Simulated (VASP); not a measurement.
A run of VASP 6.6.1:

INCAR

```
  PREC = Accurate
  ENCUT = 520
  EDIFF = 1E-6
  ISMEAR = -1
  SIGMA = 0.05
  LREAL = F
  LASPH = T
  NELM = 150
  ALGO = Normal
  ISIF = 2
  LWAVE = F
  LCHARG = F
  ISPIN = 2
  MAGMOM = -1.53 1.53
  LORBIT = 11
  LMAXMIX = 4
  GGA = B5
  ALDAX = 1.0
  AGGAX = 1.0
  AGGAC = 1.0
  ALDAC = 0.0
  NBANDS = 24
```

File KPOINTS:

```
regular mesh
0
Gamma
  12 12 12
```

File POSCAR:

```
Mn
1.0
    0.0000000000      2.4029686445      2.4029686445
    2.4029686445      0.0000000000      2.4029686445
    2.4029686445      2.4029686445      0.0000000000
Mn
2
Direct
    0.1250000000      0.1250000000      0.1250000000
    0.8750000000      0.8750000000      0.8750000000
```

Potentials or basis: VASP PAW PBE potentials, release 64 (Mn_pv).

Command:

```console
$ cat potpaw_PBE.64/Mn_pv/POTCAR > POTCAR
$ mpirun -np 1 vasp_std > vasp.out
```

Hardware: 1 thread of Intel(R) Xeon(R) 6975P-C (Granite Rapids), with other jobs on the host.

Q: How long does it take, and how much memory?

A: Wall time 62 s on 1 thread of Intel(R) Xeon(R) 6975P-C (Granite Rapids) (shared host), peak memory 0.21 GiB. Counts: scf iterations 16, k points 72.
